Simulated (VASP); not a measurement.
Set up this calculation in VASP 6.6.1, as the native input.

```
Task                   : single point
Functional             : PBE
Potentials or basis    : VASP PAW PBE potentials, release 64 (Mg, Se)
Cutoff                 : 600 eV
k mesh                 : 3 × 3 × 3
Occupations            : gaussian, width 0.2 eV
Spin                   : no spin polarisation
Dipole correction      : no
Further INCAR settings : ALGO = Normal; EDIFF = 1e-06; NBANDS = 20
```

The structure of Mg7Se lies in POSCAR:

```
Mg7Se
1.0
    8.1622366999      0.0000000000      0.0000000000
   -4.0811183499      7.0687043338      0.0000000000
    0.0000000000      0.0000000000      4.8675356422
Mg Se
7 1
Direct
    0.7864346255      0.2135653745      0.0000000000
    0.7864346255      0.5728692509      0.0000000000
    0.4271307491      0.2135653745      0.0000000000
    0.2135653745      0.7864346255      0.0000000000
    0.2135653745      0.4271307491      0.0000000000
    0.5728692509      0.7864346255      0.0000000000
    0.0000000000      0.0000000000      0.5000000000
    0.0000000000      0.0000000000      0.0000000000
```

The cell was generated, and may not be a known phase.

These files were run (other wordings do the same):

INCAR

```
ALGO = Normal ; EDIFF = 1E-6
ENCUT = 600 ; GGA = PE
GGA_COMPAT = F ; ISIF = 2
ISMEAR = 0 ; LASPH = T
LCHARG = F ; LREAL = F
LWAVE = F ; NBANDS = 20
NELM = 120 ; PREC = Accurate
SIGMA = 0.2
```

KPOINTS

```
k-points
0
Gamma
  3 3 3
```

Potentials or basis: VASP PAW PBE potentials, release 64 (Mg, Se).

Command:

```console
$ cat potpaw_PBE.64/Mg/POTCAR potpaw_PBE.64/Se/POTCAR > POTCAR
$ mpirun -np 1 vasp_std > vasp.out
```

It gave:

```
Pressure               : 0.3 GPa
Largest force          : 0.004 eV/Å
Band gap on the k mesh : zero (bands 10 and 11 overlap by 0.28 eV)
```

Caveat: the k points lie up to 0.43 Å⁻¹ apart; semilocal functionals underestimate gaps, and a narrow one can read as zero.

Run time: 76 s on 1 thread of Intel Xeon 8481C, with other jobs on the host, peak memory 0.45 GiB.
